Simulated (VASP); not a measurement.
A run of VASP 6.6.1:

INCAR

```
SYSTEM = ScSb2N3
PREC     = Accurate       ! precision mode
ENCUT    = 600            ! plane-wave cutoff, eV
EDIFF    = 1E-6           ! SCF threshold, eV
ISMEAR   = 0              ! smearing method
SIGMA    = 0.1            ! smearing width, eV
LREAL    = .False.        ! projectors in reciprocal space
LASPH    = .True.         ! aspherical terms in the spheres
NELM     = 60             ! most SCF steps
ALGO     = Normal         ! electronic algorithm
ISIF     = 3              ! what is computed and relaxed
LWAVE    = .False.        ! write WAVECAR
LCHARG   = .False.        ! write CHGCAR
GGA      = PE             ! functional
IBRION   = 2              ! ionic algorithm
NSW      = 100            ! ionic steps
EDIFFG   = -0.01          ! ionic threshold
```

File KPOINTS:

```
Automatic mesh
0
Gamma
  8 8 10
  0 0 0
```

POSCAR

```
ScSb2N3
1.0
    4.7746494693      0.0000000000      0.0000000000
    0.0000000000      4.7746494693      0.0000000000
    0.0000000000      0.0000000000      4.3465901329
Sc Sb N
1 2 3
Direct
    0.0000000000      0.0000000000      0.0000000000
    0.5000000000      0.0000000000      0.5000000000
    0.0000000000      0.5000000000      0.5000000000
    0.5000000000      0.0000000000      0.0000000000
    0.0000000000      0.5000000000      0.0000000000
    0.0000000000      0.0000000000      0.5000000000
```

Potentials or basis: VASP PAW PBE potentials, release 64 (Sc_sv, Sb, N).

Command:

```sh
$ cat potpaw_PBE.64/Sc_sv/POTCAR potpaw_PBE.64/Sb/POTCAR potpaw_PBE.64/N/POTCAR > POTCAR
$ mpirun -np 1 vasp_std > vasp.out
```

Hardware: 1 thread of Intel(R) Xeon(R) 6975P-C (Granite Rapids), with other jobs on the host.

Q: How long does it take, and how much memory?

A: Run time: 2.9 min on 1 thread of Intel(R) Xeon(R) 6975P-C (Granite Rapids), on a shared host, peak memory 0.42 GiB. Counts: scf iterations 24, k points 90, ion steps 3.
